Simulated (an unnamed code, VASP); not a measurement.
Two plane-wave programs on K2Cd

```
CELL_PARAMETERS angstrom
7.80200 0.00000 0.00000
0.00000 9.80212 0.00000
0.00000 0.00000 4.30371
ATOMIC_POSITIONS crystal
K 0.18796 0.33173 0.00000
K 0.81204 0.66827 0.00000
K 0.68796 0.16827 0.50000
K 0.31204 0.83173 0.50000
Cd 0.00000 0.00000 0.00000
Cd 0.50000 0.50000 0.50000
```

Alike in both runs: functional PBE; k mesh 4 × 4 × 4; occupations gaussian, width 0.1 eV; no spin polarisation.

The unnamed code relaxed the structure, and its values are those at the end. VASP's run is a single point on that final structure, the one shown.

|  | VASP | unnamed code |
| --- | --- | --- |
| version | VASP 6.6.1 | unnamed code |
| potentials or method | VASP PAW PBE potentials, release 64 (K_sv, Cd) | scalar-relativistic, plane waves, PAW |
| plane-wave cutoff (eV) | 520 | 420 |
| valence electrons in the cell | 60 | 76 |

```tsv
	VASP	unnamed code	unnamed code less VASP
gap on the k mesh at the Fermi level (eV)	none	none	-
pressure (GPa)	0.0	0.0	0.00
rms of the force components (eV/Å)	0.007	0.006	-0.0003
```

A gap of «none» marks a metal or a gap that the smearing closes. VASP's potentials hold 60 valence electrons a cell and the unnamed code's 76, so a difference there can come from the potentials and not from the codes.

The k mesh is coarse, so the values compare programs but aren't converged.

Run times:

- unnamed code: 176 s of wall time on 1 thread of an Arm Neoverse V2, started by `dft run input.yaml --threads 1 --pin off --max-ram 2560MiB --backend cpu --events-out ev --progress --plain --runs-dir out`.

Each run was timed once on a host shared with other jobs, which can slow it. The unnamed code's time covers its whole relaxation, of 12 steps. The unnamed code was a development build. These times show the scale of the cost.
